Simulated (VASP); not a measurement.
# Tl2PbCl4 (P4/mmm) in VASP: a series of runs

Tl2PbCl4 is run at these levels: r2SCAN+rVV10; tasks: single point.

All numbers are computed with VASP 6.6.1; they aren't measurements. Logs are shortened: lines on timing, memory, paths and dates and some standing lists are left out, and cuts for length are marked.

## 1. The cell of the first run

Symmetry: P4/mmm, No. 123, tetragonal system. Conventional cell: a = 7.653 Å, b = 7.653 Å, c = 3.865 Å, α = 90.00°, β = 90.00°, γ = 90.00°. Tl (site symmetry mmm) has 8 Cl at 3.33 Å and 2 Tl at 3.87 Å and 4 Pb at 4.29 Å within 4.4 Å. Pb (site symmetry 4/mmm) has 4 Cl at 2.74 Å within 3.6 Å. Cl (site symmetry m2m) has 1 Pb at 2.74 Å and 4 Tl at 3.33 Å within 3.6 Å.

## 2. Single point, r2SCAN+rVV10

POSCAR

```
Tl2PbCl4
1.0
    7.6528649864      0.0000000000      0.0000000000
    0.0000000000      7.6528649864      0.0000000000
    0.0000000000      0.0000000000      3.8651272768
Tl Pb Cl
2 1 4
Direct
    0.5000000000      0.0000000000      0.5000000000
    0.0000000000      0.5000000000      0.5000000000
    0.0000000000      0.0000000000      0.0000000000
    0.2534301042      0.7465698958      0.0000000000
    0.2534301042      0.2534301042      0.0000000000
    0.7465698958      0.7465698958      0.0000000000
    0.7465698958      0.2534301042      0.0000000000
```

INCAR.step1

```
PREC     = Accurate       # precision mode
ENCUT    = 520            # plane-wave cutoff, eV
ISMEAR   = -1             # smearing method
SIGMA    = 0.03           # smearing width, eV
LREAL    = False          # projectors in reciprocal space
LASPH    = True           # aspherical terms in the spheres
NELM     = 80             # most SCF steps
NBANDS   = 43             # bands
GGA      = PE             # functional
ALGO     = Normal         # electronic algorithm
EDIFF    = 1E-4           # SCF threshold, eV
LWAVE    = True           # write WAVECAR
LCHARG   = False          # write CHGCAR
```

INCAR.step2

```
PREC     = Accurate       # precision mode
ENCUT    = 520            # plane-wave cutoff, eV
EDIFF    = 1E-6           # SCF threshold, eV
ISMEAR   = -1             # smearing method
SIGMA    = 0.03           # smearing width, eV
LREAL    = False          # projectors in reciprocal space
LASPH    = True           # aspherical terms in the spheres
NELM     = 80             # most SCF steps
ALGO     = Normal         # electronic algorithm
ISIF     = 2              # what is computed and relaxed
LWAVE    = False          # write WAVECAR
LCHARG   = False          # write CHGCAR
METAGGA  = R2SCAN         # meta-GGA
LMIXTAU  = True         
LUSE_VDW = True         
IVDW_NL  = 2            
BPARAM   = 11.95        
CPARAM   = 0.0093       
NBANDS   = 43             # bands
ISTART   = 1
```

KPOINTS

```
Automatic mesh
0
Gamma
  4 4 6
```

Potentials or basis: VASP PAW PBE potentials, release 64 (Tl_d, Pb_d, Cl).

Run with:

```sh
$ cat potpaw_PBE.64/Tl_d/POTCAR potpaw_PBE.64/Pb_d/POTCAR potpaw_PBE.64/Cl/POTCAR > POTCAR
$ cp INCAR.step1 INCAR
$ mpirun -np 1 vasp_std > vasp.out
$ cp INCAR.step2 INCAR
$ mpirun -np 1 vasp_std > vasp.out
```

OUTCAR:

```text
PREC = Accurate
   ENCUT = 520
   EDIFF = 1E-6
   ISMEAR = -1
   LREAL = False
   LASPH = True
   NELM = 80
   ISIF = 2
   METAGGA = R2SCAN
   IVDW_NL = 2
   BPARAM = 11.95
   ISTART = 1

 ion  position               nearest neighbor table
   1  0.500  0.000  0.500-   4 3.33   5 3.33   6 3.33   7 3.33   4 3.33   5 3.33   6 3.33   7 3.33

   2  0.000  0.500  0.500-   4 3.33   5 3.33   6 3.33   7 3.33   4 3.33   5 3.33   6 3.33   7 3.33

   3  0.000  0.000  0.000-   4 2.74   5 2.74   6 2.74   7 2.74
   4  0.253  0.747  0.000-   3 2.74   2 3.33   1 3.33   1 3.33   2 3.33
   5  0.253  0.253  0.000-   3 2.74   2 3.33   1 3.33   1 3.33   2 3.33
   6  0.747  0.747  0.000-   3 2.74   2 3.33   1 3.33   1 3.33   2 3.33
   7  0.747  0.253  0.000-   3 2.74   2 3.33   1 3.33   1 3.33   2 3.33

  LATTYP: Found a simple tetragonal cell.
 ALAT       =     7.6528649864
 C/A-ratio  =     0.5050562480

  Lattice vectors:

 A1 = (   7.6528649864,   0.0000000000,   0.0000000000)
 A2 = (   0.0000000000,   7.6528649864,   0.0000000000)
 A3 = (   0.0000000000,   0.0000000000,   3.8651272768)

Analysis of symmetry for initial positions (statically):
=====================================================================
 Subroutine PRICEL returns:
 Original cell was already a primitive cell.

 Routine SETGRP: Setting up the symmetry group for a
 simple tetragonal supercell.

 Subroutine GETGRP returns: Found 16 space group operations
 (whereof 16 operations were pure point group operations)
 out of a pool of 16 trial point group operations.

The static configuration has the point symmetry D_4h.

Analysis of symmetry for dynamics (positions and initial velocities):
=====================================================================
 Subroutine PRICEL returns:
 Original cell was already a primitive cell.

 Routine SETGRP: Setting up the symmetry group for a
 simple tetragonal supercell.

 Subroutine GETGRP returns: Found 16 space group operations
 (whereof 16 operations were pure point group operations)
 out of a pool of 16 trial point group operations.

The dynamic configuration has the point symmetry D_4h.

 Subroutine INISYM returns: Found 16 space group operations
 (whereof 16 operations are pure point group operations),
 and found     1 'primitive' translations

----------------------------------------------------------------------------------------

                                     Primitive cell

  volume of cell :     226.3664

  direct lattice vectors                    reciprocal lattice vectors
     7.652864986  0.000000000  0.000000000     0.130670017  0.000000000  0.000000000
     0.000000000  7.652864986  0.000000000     0.000000000  0.130670017  0.000000000
     0.000000000  0.000000000  3.865127277     0.000000000  0.000000000  0.258723692

  length of vectors
     7.652864986  7.652864986  3.865127277     0.130670017  0.130670017  0.258723692

  position of ions in fractional coordinates (direct lattice)
     0.500000000  0.000000000  0.500000000
     0.000000000  0.500000000  0.500000000
     0.000000000  0.000000000  0.000000000
     0.253430104  0.746569896  0.000000000
     0.253430104  0.253430104  0.000000000
     0.746569896  0.746569896  0.000000000
     0.746569896  0.253430104  0.000000000

  ion indices of the primitive-cell ions
   primitive index   ion index
                 1           1
                 2           2
                 3           3
                 4           4
                 5           5
                 6           6
                 7           7

----------------------------------------------------------------------------------------

 KPOINTS: Automatic mesh

Automatic generation of k-mesh.
 Grid dimensions read from file:
 generate k-points for:    4    4    6

 Generating k-lattice:

  Cartesian coordinates                     Fractional coordinates (reciprocal lattice)
     0.032667504  0.000000000  0.000000000     0.250000000  0.000000000  0.000000000
     0.000000000  0.032667504  0.000000000     0.000000000  0.250000000  0.000000000
     0.000000000  0.000000000  0.043120615     0.000000000  0.000000000  0.166666667

  Length of vectors
     0.032667504  0.032667504  0.043120615

  Shift w.r.t. Gamma in fractional coordinates (k-lattice)
     0.000000000  0.000000000  0.000000000

 Subroutine IBZKPT returns following result:
 ===========================================

 Found     24 irreducible k-points:

 Following reciprocal coordinates:
            Coordinates               Weight
  0.000000  0.000000  0.000000      1.000000
  0.250000  0.000000  0.000000      4.000000
  0.500000  0.000000  0.000000      2.000000
  0.250000  0.250000  0.000000      4.000000
  0.500000  0.250000  0.000000      4.000000
  0.500000  0.500000  0.000000      1.000000
[... 16 lines left out ...]
  0.500000  0.250000  0.500000      4.000000
  0.500000  0.500000  0.500000      1.000000
   k-points           NKPTS =     24   k-points in BZ     NKDIM =     24   number of bands    NBANDS=     43
   number of dos      NEDOS =    301   number of ions     NIONS =      7
   total plane-waves  NPLWV = 108000
   dimension x,y,z NGX =    60 NGY =   60 NGZ =   30
   dimension x,y,z NGXF=   120 NGYF=  120 NGZF=   60
   ions per type =               2   1   4
   NGX,Y,Z   is equivalent  to a cutoff of  13.03, 13.03, 12.90 a.u.
   NGXF,Y,Z  is equivalent  to a cutoff of  26.07, 26.07, 25.81 a.u.
 SYSTEM =  unknown system
   PREC   = accura    normal or accurate (medium, high low for compatibility)
   ISTART =      1    job   : 0-new  1-cont  2-samecut
   ICHARG =      0    charge: 1-file 2-atom 10-const
   ISPIN  =      1    spin polarized calculation?
   LNONCOLLINEAR =      F non collinear calculations
   LSORBIT =      F    spin-orbit coupling
   LASPH  =      T    aspherical Exc in radial PAW
   ENCUT  =  520.0 eV  38.22 Ry    6.18 a.u.  14.23 14.23  7.19*2*pi/ulx,y,z
   NELM   =     80;   NELMIN=  2; NELMDL=  0     # of ELM steps
   EDIFF  = 0.1E-05   stopping-criterion for ELM
   LREAL  =      F    real-space projection
   EDIFFG = 0.1E-04   stopping-criterion for IOM
   NSW    =      0    number of steps for IOM
   IBRION =     -1    ionic relax: 0-MD 1-quasi-New 2-CG
   NFREE  =      0    steps in history (QN), initial steepest desc. (CG)
   ISIF   =      2    stress and relaxation
   ISYM   =      2    0-nonsym 1-usesym 2-fastsym
   POTIM  = 0.5000    time-step for ionic-motion
   TEBEG  =    0.0;   TEEND  =   0.0 temperature during run
   PSTRESS=    0.0 pullay stress
   NELECT =      68.0000    total number of electrons
   NUPDOWN=      -1.0000    fix difference up-down
   EMIN   =  10.00;   EMAX   =-10.00  energy-range for DOS
   EFERMI =   0.00;   METHOD = LEGACY
   ISMEAR =    -1;   SIGMA  =   0.03  broadening in eV -4-tet -1-fermi 0-gaus
   EFERMI_NEDOS =   21; number of points for ismear=-14 and -15
   IALGO  =     38    algorithm
   IMIX   =      4    mixing-type and parameters
     AMIX     =   0.40;   BMIX     =  1.00
     AMIX_MAG =   1.60;   BMIX_MAG =  1.00
  volume/ion in A,a.u.               =      32.34       218.23
  Fermi-wavevector in a.u.,A,eV,Ry     =   1.096412  2.071919 16.355830  1.202120
  Thomas-Fermi vector in A             =   2.232754
   LORBIT       =      0    0 simple, 1 ext, 2 COOP (PROOUT), +10 PAW based schemes
   METAGGA = R2SCAN    functional components
   LHFCALC =     F    Hartree Fock is set to
   AEXX    =    0.0000 exact exchange contribution
   IVDW_NL    =     2    kernel type
   BPARAM     =11.9500
   IVDW    =     0    specifies the selected vdW correction
   LEPSILON=     F    determine dielectric tensor
   LRPA    =     F    only Hartree local field effects (RPA)
 non-spin polarized calculation
  energy-cutoff  :      520.00
  volume of cell :      226.37
 maximum number of plane-waves:      6130
 NGX is ok and might be reduce to    60

 number of electron      67.9999997 magnetization

 Free energy of the ion-electron system (eV)
  ---------------------------------------------------
  ext. energy  EPLUGINS =         0.00000000
  ---------------------------------------------------
  free energy    TOTEN  =      -192.16949815 eV

  energy without entropy =     -192.16945171  energy(sigma->0) =     -192.16947493

 E-fermi :   1.3268     XC(G=0):  -8.7235

 val. band max:        1.1590226502   @ k =   0.5000   0.5000   0.5000
 cond. band min:       1.5690574733   @ k =   0.5000   0.0000   0.5000
 fundamental gap:      0.4100348231
 Fermi energy:         1.3268309755

 k-point     1 :       0.0000    0.0000    0.0000
  band No.  band energies     occupation
      1     -15.8971      2.00000
      2     -15.6996      2.00000
      3     -15.6897      2.00000
      4     -15.6897      2.00000
      5     -15.5117      2.00000
      6     -13.4606      2.00000
[... 35 lines left out ...]
     42       8.2015      0.00000
     43       8.3577      0.00000

 k-point     2 :       0.2500    0.0000    0.0000
  band No.  band energies     occupation
      1     -15.8967      2.00000
      2     -15.7003      2.00000
      3     -15.6897      2.00000
      4     -15.6897      2.00000
      5     -15.5116      2.00000
      6     -13.4293      2.00000
[... 35 lines left out ...]
     42       8.3850      0.00000
     43       8.7876      0.00000

 k-point     3 :       0.5000    0.0000    0.0000
  band No.  band energies     occupation
      1     -15.8964      2.00000
      2     -15.7011      2.00000
      3     -15.6897      2.00000
      4     -15.6897      2.00000
      5     -15.5116      2.00000
      6     -13.3795      2.00000
[... 919 lines left out ...]
      6     -13.1791      2.00000
[... 35 lines left out ...]
     42       7.1767      0.00000
     43       7.2438      0.00000

 k-point    24 :       0.5000    0.5000    0.5000
  band No.  band energies     occupation
      1     -15.7929      2.00000
      2     -15.7215      2.00000
      3     -15.7215      2.00000
      4     -15.6930      2.00000
      5     -15.5084      2.00000
      6     -13.1490      2.00000
[... 35 lines left out ...]
     42       7.3210      0.00000
     43       7.7748      0.00000

------------------------ aborting loop because EDIFF is reached ----------------------------------------

  FORCE on cell =-STRESS in cart. coord.  units (eV):
  Direction    XX          YY          ZZ          XY          YZ          ZX
  --------------------------------------------------------------------------------------
  -------------------------------------------------------------------------------------
  Total        0.0444631      0.0444631      0.0015797      0.0000000      0.0000000      0.0000000
  in kB        0.3147012      0.3147012      0.0111811      0.0000000      0.0000000      0.0000000
  external PRESSURE =       0.2135278 kB  Pullay stress =       0.0000000 kB

 VOLUME and BASIS-vectors are now :
 -----------------------------------------------------------------------------
  energy-cutoff  :      520.00
  volume of cell :      226.37
      direct lattice vectors                 reciprocal lattice vectors
     7.652864986  0.000000000  0.000000000     0.130670017  0.000000000  0.000000000
     0.000000000  7.652864986  0.000000000     0.000000000  0.130670017  0.000000000
     0.000000000  0.000000000  3.865127277     0.000000000  0.000000000  0.258723692

 POSITION                                       TOTAL-FORCE (eV/Angst)
 -----------------------------------------------------------------------------------
      3.82643      0.00000      1.93256         0.000000      0.000000     -0.000000
      0.00000      3.82643      1.93256         0.000000      0.000000     -0.000000
      0.00000      0.00000      0.00000         0.000000      0.000000     -0.000000
      1.93947      5.71340      0.00000         0.007132     -0.007132     -0.000000
      1.93947      1.93947      0.00000         0.007132      0.007132     -0.000000
      5.71340      5.71340      0.00000        -0.007132     -0.007132     -0.000000
      5.71340      1.93947      0.00000        -0.007132      0.007132      0.000000
 -----------------------------------------------------------------------------------
    total drift:                                0.000000     -0.000000      0.000000

  FREE ENERGIE OF THE ION-ELECTRON SYSTEM (eV)
  ---------------------------------------------------
  free  energy   TOTEN  =      -192.1694981501 eV

  energy  without entropy=     -192.1694517101  energy(sigma->0) =     -192.16947493
```

Run time: 17 min. Hardware: 1 thread of Intel Xeon 8259CL, shared host; peak memory 0.88 GiB.

Results:

- Free energy: -192.1695 eV
- Pressure: 0.0 GPa
- Largest force: 0.010 eV/Å
- Band gap on the k mesh: 0.41 eV

Forces on the atoms (eV/Å):
```
Tl   0.000  0.000  0.000
Tl   0.000  0.000  0.000
Pb   0.000  0.000  0.000
Cl   0.007 -0.007  0.000
Cl   0.007  0.007  0.000
Cl  -0.007 -0.007  0.000
Cl  -0.007  0.007  0.000
```

Caveat: the PAW data sets were made with another functional, which shifts forces and pressure a little; spin-orbit coupling is left out, which moves the levels of the heavy elements.

## 3. Single point, r2SCAN+rVV10

POSCAR is that of step 2.

INCAR.step1

```
PREC = Accurate ; ENCUT = 520
ISMEAR = -1 ; SIGMA = 0.03
LREAL = F ; LASPH = T
NELM = 80 ; NBANDS = 43
GGA = PE ; ALGO = Normal
EDIFF = 1E-4 ; LWAVE = T
LCHARG = F
```

INCAR.step2

```
PREC = Accurate ; ENCUT = 520
EDIFF = 1E-7 ; ISMEAR = -1
SIGMA = 0.03 ; LREAL = F
LASPH = T ; NELM = 80
ALGO = Normal ; ISIF = 2
LWAVE = F ; LCHARG = F
METAGGA = R2SCAN ; LMIXTAU = T
LUSE_VDW = T ; IVDW_NL = 2
BPARAM = 11.95 ; CPARAM = 0.0093
NBANDS = 43 ; ISTART = 1
```

KPOINTS

```
Automatic mesh
0
Gamma
  4 4 8
```

Potentials or basis: VASP PAW PBE potentials, release 64 (Tl_d, Pb_d, Cl).

Run with:

```sh
$ cat potpaw_PBE.64/Tl_d/POTCAR potpaw_PBE.64/Pb_d/POTCAR potpaw_PBE.64/Cl/POTCAR > POTCAR
$ cp INCAR.step1 INCAR
$ mpirun -np 1 vasp_std > vasp.out
$ cp INCAR.step2 INCAR
$ mpirun -np 1 vasp_std > vasp.out
```

Run time: 23 min. Hardware: 1 thread of Intel Xeon 8259CL, shared host; peak memory 0.92 GiB.

It converged, with:

| Quantity | Value |
| --- | --- |
| Free energy | -192.1700 eV |
| Pressure | 0.0 GPa |
| Largest force | 0.008 eV/Å |
| Band gap on the k mesh | 0.41 eV |

Forces on the atoms (eV/Å):
```
Tl   0.000  0.000  0.000
Tl   0.000  0.000  0.000
Pb   0.000  0.000  0.000
Cl   0.006 -0.006  0.000
Cl   0.006  0.006  0.000
Cl  -0.006 -0.006  0.000
Cl  -0.006  0.006  0.000
```

Levels at points of the mesh, in eV from the valence-band top:
| k point | band 30 | band 31 | band 32 | band 33 | band 34 | band 35 | band 36 | band 37 | band 38 | band 39 |
| --- | --- | --- | --- | --- | --- | --- | --- | --- | --- | --- |
| (0.00, 0.00, 0.00) | -1.24 | -1.24 | -1.16 | -1.01 | -0.05 | 3.35 | 3.35 | 4.79 | 5.86 | 5.86 |
| (0.50, 0.00, 0.00) | -1.20 | -1.20 | -1.18 | -1.03 | -0.55 | 4.03 | 4.19 | 4.82 | 4.84 | 5.43 |
| (0.50, 0.50, 0.00) | -1.34 | -1.25 | -0.59 | -0.59 | -0.32 | 3.93 | 4.47 | 4.84 | 4.87 | 4.87 |
| (0.00, 0.00, 0.50) | -1.50 | -1.25 | -1.24 | -0.88 | -0.63 | 0.42 | 2.72 | 4.26 | 4.26 | 5.31 |
| (0.50, 0.00, 0.50) | -1.74 | -1.42 | -1.39 | -1.28 | -0.28 | 0.41 | 3.97 | 3.98 | 4.89 | 5.47 |
| (0.50, 0.50, 0.50) | -1.82 | -1.78 | -1.12 | -1.12 | 0.00 | 0.41 | 4.13 | 4.13 | 4.40 | 5.02 |

Caveat: the PAW data sets were made with another functional, which shifts forces and pressure a little; spin-orbit coupling is left out, which moves the levels of the heavy elements.
